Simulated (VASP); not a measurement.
Set up this calculation in VASP 6.6.1, as the native input.

| Item | Value |
| --- | --- |
| Task | electric field gradients |
| Functional | LDA |
| Potentials or basis | VASP PAW LDA potentials, release 64 (Mo_sv, K_sv, O) |
| Cutoff | 520 eV |
| k mesh | 4 × 4 × 3 |
| Occupations | gaussian, width 0.01 eV |
| Spin | no spin polarisation |
| Dipole correction | no |
| Further INCAR settings | ALGO = Normal; EDIFF = 1e-08; NBANDS = 69 |

The structure of K2MoO4 lies in POSCAR:

```
K2MoO4
1.0
    6.0103583287     -2.9366423205      0.0237039124
    6.0103583287      2.9366423205      0.0237039124
   -3.1608259124      0.0000000000      6.5952225971
Mo K O
2 4 8
Direct
    0.8248452668      0.8248452668      0.7762510975
    0.1751547332      0.1751547332      0.2237489025
    0.4898970631      0.4898970631      0.7637362376
    0.5101029369      0.5101029369      0.2362637624
    0.1555083766      0.1555083766      0.7474383898
    0.8444916234      0.8444916234      0.2525616102
    0.3856154133      0.8972506387      0.0699158569
    0.1027493613      0.6143845867      0.9300841431
    0.6143845867      0.1027493613      0.9300841431
    0.8972506387      0.3856154133      0.0699158569
    0.9150868118      0.9150868118      0.6392454877
    0.0849131882      0.0849131882      0.3607545123
    0.6653328998      0.6653328998      0.6168420651
    0.3346671002      0.3346671002      0.3831579349
```

One way to write it, as run:

INCAR

```
SYSTEM = K2MoO4
ALGO     = Normal         ! electronic algorithm
EDIFF    = 1E-8           ! SCF threshold, eV
ENCUT    = 520            ! plane-wave cutoff, eV
ISIF     = 2              ! what is computed and relaxed
ISMEAR   = 0              ! smearing method
LASPH    = .True.         ! aspherical terms in the spheres
LCHARG   = .False.        ! write CHGCAR
LEFG     = .True.       
LREAL    = .False.        ! projectors in reciprocal space
LWAVE    = .False.        ! write WAVECAR
NBANDS   = 69             ! bands
NELM     = 100            ! most SCF steps
PREC     = Accurate       ! precision mode
SIGMA    = 0.01           ! smearing width, eV
```

KPOINTS

```
k-points
0
Gamma
  4 4 3
  0 0 0
```

Potentials or basis: VASP PAW LDA potentials, release 64 (Mo_sv, K_sv, O).

Run with:

```console
$ cat potpaw_LDA.64/Mo_sv/POTCAR potpaw_LDA.64/K_sv/POTCAR potpaw_LDA.64/O/POTCAR > POTCAR
$ mpirun -np 1 vasp_std > vasp.out
```

It gave:

* Pressure: 0.7 GPa
* Largest force: 0.195 eV/Å
* Band gap on the k mesh: 4.38 eV (least direct gap 4.51 eV)
* Largest electric field gradient by atom: Mo -32.8; K -22.7, -24.1 (each value once); O -9.5, -7.6, -6.6 (each value once) V/Å²

Caveat: without QUAD_EFG the Cq values of the log hold for a quadrupole moment of 1 mb, not for the nuclei.

Wall time 3.6 min on 1 thread of AMD EPYC 9R45 96-Core Processor (Zen 5), with other jobs on the host, peak memory 0.37 GiB.
